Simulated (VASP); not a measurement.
# Mg8Si4HO in VASP: single point with PBEsol

Aim: the single point of Mg8Si4HO with PBEsol.

All numbers are computed with VASP 6.6.1; they aren't measurements. Logs are shortened: lines on timing, memory, paths and dates and some standing lists are left out, and cuts for length are marked.

### 1 The cell of the first run

The cell holds a slab with vacuum, 14 atoms: a = 6.391 Å, b = 6.391 Å, c = 15.793 Å, α = 90.00°, β = 90.00°, γ = 90.00°.

### 2 Single point, PBEsol

Contents of INCAR:

```
ALGO = Normal
EDIFF = 1E-6
ENCUT = 620
GGA = PS
GGA_COMPAT = False
ISIF = 2
ISMEAR = 0
LASPH = True
LCHARG = False
LREAL = False
LWAVE = False
NBANDS = 64
NELM = 120
NELMDL = -8
PREC = Accurate
SIGMA = 0.1
```

Contents of KPOINTS:

```
k-points
0
Gamma
  3 3 1
```

Contents of POSCAR:

```
Mg8Si4HO
1.0
    6.3910000000      0.0000000000      0.0000000000
    0.0000000000      6.3910000000      0.0000000000
    0.0000000000      0.0000000000     15.7932500000
Mg Si O H
8 4 1 1
Direct
    0.2315750592      0.8631670472      0.3394413980
    0.4588870966      0.4582988732      0.2779186931
    0.2431167976      0.2439709908      0.1448658034
    0.2673298023      0.7717183686      0.1423579618
    0.7582291234      0.7579021401      0.1524508366
    0.7705738399      0.2662448061      0.1421359882
    0.8645347284      0.2302425743      0.3386024314
    0.7649227082      0.7645766319      0.3575482331
    0.0000000000      0.0000000000      0.0633182000
    0.0360423939      0.5429554326      0.2617704526
    0.5423358021      0.0352660451      0.2616394155
    0.5000000000      0.5000000000      0.0633182000
   -0.0164389943      0.9826819171      0.4059011744
    0.0019939142      1.0047743768      0.4666148176
```

Potentials or basis: VASP PAW PBE potentials, release 64 (Mg_sv, Si, O, H).

Run with:

```
> cat potpaw_PBE.64/Mg_sv/POTCAR potpaw_PBE.64/Si/POTCAR potpaw_PBE.64/O/POTCAR potpaw_PBE.64/H/POTCAR > POTCAR
> mpirun -np 1 vasp_std > vasp.out
```

OUTCAR:

```text
EDIFF = 1E-6
   ENCUT = 620
   GGA = PS
   ISIF = 2
   ISMEAR = 0
   LASPH = True
   LREAL = False
   NELM = 120
   NELMDL = -8
   PREC = Accurate

 ion  position               nearest neighbor table
   1  0.232  0.863  0.339-  13 2.05  11 2.58  10 2.69
   2  0.459  0.458  0.278-
   3  0.243  0.244  0.145-   9 2.55  12 2.65
   4  0.267  0.772  0.142-   9 2.57  12 2.60
   5  0.758  0.758  0.152-   9 2.60
   6  0.771  0.266  0.142-   9 2.57  12 2.60
   7  0.865  0.230  0.339-  13 2.05  10 2.58  11 2.70
   8  0.765  0.765  0.358-  13 2.12  10 2.70  11 2.70
   9  0.000  0.000  0.063-   3 2.55   6 2.57   4 2.57   5 2.60
  10  0.036  0.543  0.262-   7 2.58   1 2.69   8 2.70
  11  0.542  0.035  0.262-   1 2.58   7 2.70   8 2.70
  12  0.500  0.500  0.063-   6 2.60   4 2.60   3 2.65
  13  0.984  0.983  0.406-  14 0.98   1 2.05   7 2.05   8 2.12
  14  0.002  0.005  0.467-  13 0.98

  LATTYP: Found a simple tetragonal cell.
 ALAT       =     6.3910000000
 C/A-ratio  =     2.4711703959

  Lattice vectors:

 A1 = (   6.3910000000,   0.0000000000,   0.0000000000)
 A2 = (   0.0000000000,   6.3910000000,   0.0000000000)
 A3 = (   0.0000000000,   0.0000000000,  15.7932500000)

Analysis of symmetry for initial positions (statically):
=====================================================================
 Subroutine PRICEL returns:
 Original cell was already a primitive cell.

 Routine SETGRP: Setting up the symmetry group for a
 simple tetragonal supercell.

 Subroutine GETGRP returns: Found  1 space group operations
 (whereof  1 operations were pure point group operations)
 out of a pool of 16 trial point group operations.

The static configuration has the point symmetry C_1 .

Analysis of symmetry for dynamics (positions and initial velocities):
=====================================================================
 Subroutine PRICEL returns:
 Original cell was already a primitive cell.

 Routine SETGRP: Setting up the symmetry group for a
 simple tetragonal supercell.

 Subroutine GETGRP returns: Found  1 space group operations
 (whereof  1 operations were pure point group operations)
 out of a pool of 16 trial point group operations.

The dynamic configuration has the point symmetry C_1 .

 Subroutine INISYM returns: Found  1 space group operations
 (whereof  1 operations are pure point group operations),
 and found     1 'primitive' translations

----------------------------------------------------------------------------------------

                                     Primitive cell

  volume of cell :     645.0734

  direct lattice vectors                    reciprocal lattice vectors
     6.391000000  0.000000000  0.000000000     0.156470036  0.000000000  0.000000000
     0.000000000  6.391000000  0.000000000     0.000000000  0.156470036  0.000000000
     0.000000000  0.000000000 15.793250000     0.000000000  0.000000000  0.063318190

  length of vectors
     6.391000000  6.391000000 15.793250000     0.156470036  0.156470036  0.063318190

  position of ions in fractional coordinates (direct lattice)
     0.231575059  0.863167047  0.339441398
     0.458887097  0.458298873  0.277918693
     0.243116798  0.243970991  0.144865803
     0.267329802  0.771718369  0.142357962
     0.758229123  0.757902140  0.152450837
     0.770573840  0.266244806  0.142135988
     0.864534728  0.230242574  0.338602431
     0.764922708  0.764576632  0.357548233
     0.000000000  0.000000000  0.063318200
     0.036042394  0.542955433  0.261770453
     0.542335802  0.035266045  0.261639415
     0.500000000  0.500000000  0.063318200
     0.983561006  0.982681917  0.405901174
     0.001993914  0.004774377  0.466614818

  ion indices of the primitive-cell ions
   primitive index   ion index
                 1           1
                 2           2
                 3           3
                 4           4
                 5           5
                 6           6
                 7           7
                 8           8
                 9           9
                10          10
                11          11
                12          12
                13          13
                14          14

----------------------------------------------------------------------------------------

 KPOINTS: k-points

Automatic generation of k-mesh.
 Grid dimensions read from file:
 generate k-points for:    3    3    1

 Generating k-lattice:

  Cartesian coordinates                     Fractional coordinates (reciprocal lattice)
     0.052156679  0.000000000  0.000000000     0.333333333  0.000000000  0.000000000
     0.000000000  0.052156679  0.000000000     0.000000000  0.333333333  0.000000000
     0.000000000  0.000000000  0.063318190     0.000000000  0.000000000  1.000000000

  Length of vectors
     0.052156679  0.052156679  0.063318190

  Shift w.r.t. Gamma in fractional coordinates (k-lattice)
     0.000000000  0.000000000  0.000000000

 Subroutine IBZKPT returns following result:
 ===========================================

 Found      5 irreducible k-points:

 Following reciprocal coordinates:
            Coordinates               Weight
  0.000000  0.000000  0.000000      1.000000
  0.333333  0.000000  0.000000      2.000000
  0.000000  0.333333  0.000000      2.000000
  0.333333  0.333333  0.000000      2.000000
 -0.333333  0.333333  0.000000      2.000000
   k-points           NKPTS =      5   k-points in BZ     NKDIM =      5   number of bands    NBANDS=     64
   number of dos      NEDOS =    301   number of ions     NIONS =     14
   total plane-waves  NPLWV = 373248
   dimension x,y,z NGX =    54 NGY =   54 NGZ =  128
   dimension x,y,z NGXF=   108 NGYF=  108 NGZF=  256
   ions per type =               8   4   1   1
   NGX,Y,Z   is equivalent  to a cutoff of  14.05, 14.05, 13.47 a.u.
   NGXF,Y,Z  is equivalent  to a cutoff of  28.09, 28.09, 26.95 a.u.
 SYSTEM =  unknown system
   PREC   = accura    normal or accurate (medium, high low for compatibility)
   ISTART =      0    job   : 0-new  1-cont  2-samecut
   ICHARG =      2    charge: 1-file 2-atom 10-const
   ISPIN  =      1    spin polarized calculation?
   LNONCOLLINEAR =      F non collinear calculations
   LSORBIT =      F    spin-orbit coupling
   LASPH  =      T    aspherical Exc in radial PAW
   ENCUT  =  620.0 eV  45.57 Ry    6.75 a.u.  12.98 12.98 32.06*2*pi/ulx,y,z
   NELM   =    120;   NELMIN=  2; NELMDL= -8     # of ELM steps
   EDIFF  = 0.1E-05   stopping-criterion for ELM
   LREAL  =      F    real-space projection
   EDIFFG = 0.1E-04   stopping-criterion for IOM
   NSW    =      0    number of steps for IOM
   IBRION =     -1    ionic relax: 0-MD 1-quasi-New 2-CG
   NFREE  =      0    steps in history (QN), initial steepest desc. (CG)
   ISIF   =      2    stress and relaxation
   ISYM   =      2    0-nonsym 1-usesym 2-fastsym
   POTIM  = 0.5000    time-step for ionic-motion
   TEBEG  =    0.0;   TEEND  =   0.0 temperature during run
   PSTRESS=    0.0 pullay stress
   NELECT =     103.0000    total number of electrons
   NUPDOWN=      -1.0000    fix difference up-down
   EMIN   =  10.00;   EMAX   =-10.00  energy-range for DOS
   EFERMI =   0.00;   METHOD = LEGACY
   ISMEAR =     0;   SIGMA  =   0.10  broadening in eV -4-tet -1-fermi 0-gaus
   EFERMI_NEDOS =   21; number of points for ismear=-14 and -15
   IALGO  =     38    algorithm
   IMIX   =      4    mixing-type and parameters
     AMIX     =   0.40;   BMIX     =  1.00
     AMIX_MAG =   1.60;   BMIX_MAG =  1.00
  volume/ion in A,a.u.               =      46.08       310.94
  Fermi-wavevector in a.u.,A,eV,Ry     =   0.888146  1.678352 10.732312  0.788803
  Thomas-Fermi vector in A             =   2.009537
   LORBIT       =      0    0 simple, 1 ext, 2 COOP (PROOUT), +10 PAW based schemes
   GGA     = PS    functional components
   LHFCALC =     F    Hartree Fock is set to
   AEXX    =    0.0000 exact exchange contribution
   IVDW    =     0    specifies the selected vdW correction
   LEPSILON=     F    determine dielectric tensor
   LRPA    =     F    only Hartree local field effects (RPA)
 non-spin polarized calculation
 Gauss-broadening in eV      SIGMA  =   0.10
  energy-cutoff  :      620.00
  volume of cell :      645.07
 maximum number of plane-waves:     22624
 NGX is ok and might be reduce to    54
   NGX = 25   NGY = 25   NGZ = 65

 number of electron     102.9999996 magnetization

 Free energy of the ion-electron system (eV)
  ---------------------------------------------------
  ext. energy  EPLUGINS =         0.00000000
  ---------------------------------------------------
  free energy    TOTEN  =       -44.99537143 eV

  energy without entropy =      -44.96105968  energy(sigma->0) =      -44.97821555

 E-fermi :  -0.7722     XC(G=0):  -4.7419

 val. band max:       -0.8778658087   @ k =   0.3333   0.0000   0.0000
 cond. band min:      -0.7352716228   @ k =   0.0000   0.0000   0.0000
 fundamental gap:      0.1425941859
 Fermi energy:        -0.7721958970

 k-point     1 :       0.0000    0.0000    0.0000
  band No.  band energies     occupation
      1     -76.8688      2.00000
      2     -76.8640      2.00000
      3     -76.8226      2.00000
      4     -76.6798      2.00000
      5     -75.9076      2.00000
      6     -75.9062      2.00000
[... 55 lines left out ...]
     62       2.6988      0.00000
     63       2.9354      0.00000

 k-point     2 :       0.3333    0.0000    0.0000
  band No.  band energies     occupation
      1     -76.8688      2.00000
      2     -76.8640      2.00000
      3     -76.8226      2.00000
      4     -76.6798      2.00000
      5     -75.9076      2.00000
      6     -75.9062      2.00000
[... 197 lines left out ...]
      6     -75.9062      2.00000
[... 55 lines left out ...]
     62       2.5542      0.00000
     63       2.6400      0.00000
 [bands above 63 left out]

------------------------ aborting loop because EDIFF is reached ----------------------------------------

  FORCE on cell =-STRESS in cart. coord.  units (eV):
  Direction    XX          YY          ZZ          XY          YZ          ZX
  --------------------------------------------------------------------------------------
  -------------------------------------------------------------------------------------
  Total        0.4363341      0.4516671     -0.6914733      0.6403548      0.0195419      0.0153617
  in kB        1.0837287      1.1218114     -1.7174213      1.5904578      0.0485365      0.0381541
  external PRESSURE =       0.1627063 kB  Pullay stress =       0.0000000 kB

 VOLUME and BASIS-vectors are now :
 -----------------------------------------------------------------------------
  energy-cutoff  :      620.00
  volume of cell :      645.07
      direct lattice vectors                 reciprocal lattice vectors
     6.391000000  0.000000000  0.000000000     0.156470036  0.000000000  0.000000000
     0.000000000  6.391000000  0.000000000     0.000000000  0.156470036  0.000000000
     0.000000000  0.000000000 15.793250000     0.000000000  0.000000000  0.063318190

 POSITION                                       TOTAL-FORCE (eV/Angst)
 -----------------------------------------------------------------------------------
      1.48000      5.51650      5.36088         0.006881     -0.011053      0.004261
      2.93275      2.92899      4.38924         0.002901      0.003315      0.013582
      1.55376      1.55922      2.28790        -0.010480     -0.003738     -0.001313
      1.70850      4.93205      2.24829        -0.007232     -0.000678      0.008063
      4.84584      4.84375      2.40769         0.007804      0.000653      0.012806
      4.92474      1.70157      2.24479         0.002828     -0.000097      0.006197
      5.52524      1.47148      5.34763        -0.005506      0.004395     -0.009803
      4.88862      4.88641      5.64685        -0.007255     -0.008460     -0.000727
      0.00000      0.00000      1.00000        -0.054726     -0.063717     -0.502788
      0.23035      3.47003      4.13421        -0.004647      0.001386     -0.011925
      3.46607      0.22539      4.13214         0.016260      0.003177     -0.003937
      3.19550      3.19550      1.00000         0.056237      0.063553      0.471868
      6.28594      6.28032      6.41050        -0.027698      0.006402     -0.077005
      0.01274      0.03051      7.36936         0.024633      0.004863      0.090721
 -----------------------------------------------------------------------------------
    total drift:                               -0.001466     -0.000366      0.002515

  FREE ENERGIE OF THE ION-ELECTRON SYSTEM (eV)
  ---------------------------------------------------
  free  energy   TOTEN  =       -44.9953714316 eV

  energy  without entropy=      -44.9610596768  energy(sigma->0) =      -44.97821555
```

Wall time 15 min (1 thread of AMD EPYC, shared host); peak memory 0.82 GiB.

Results:

* Free energy: -44.9954 eV
* Largest force: 0.510 eV/Å
* Band gap on the k mesh: zero (an odd number of electrons rules out a gap without spin polarisation)

Forces on the atoms (eV/Å):
```
Mg   0.007 -0.011  0.004
Mg   0.003  0.003  0.014
Mg  -0.010 -0.004 -0.001
Mg  -0.007 -0.001  0.008
Mg   0.008  0.001  0.013
Mg   0.003  0.000  0.006
Mg  -0.006  0.004 -0.010
Mg  -0.007 -0.008 -0.001
Si  -0.055 -0.064 -0.503
Si  -0.005  0.001 -0.012
Si   0.016  0.003 -0.004
Si   0.056  0.064  0.472
O   -0.028  0.006 -0.077
H    0.025  0.005  0.091
```

Levels at points of the mesh, in eV from the Fermi level:
| k point | band 49 | band 50 | band 51 | band 52 | band 53 | band 54 |
| --- | --- | --- | --- | --- | --- | --- |
| (0.00, 0.00, 0.00) | -1.45 | -0.73 | -0.15 | 0.04 | 0.18 | 0.50 |

Caveat: there is no dipole correction, which matters where the two faces differ; the PAW data sets were made with another functional, which shifts forces and pressure a little; an odd number of electrons without spin polarisation forces a metal; a magnetic or distorted state may lie lower.

The gap in the log of VASP goes by the Fermi energy; the results here count the filled bands.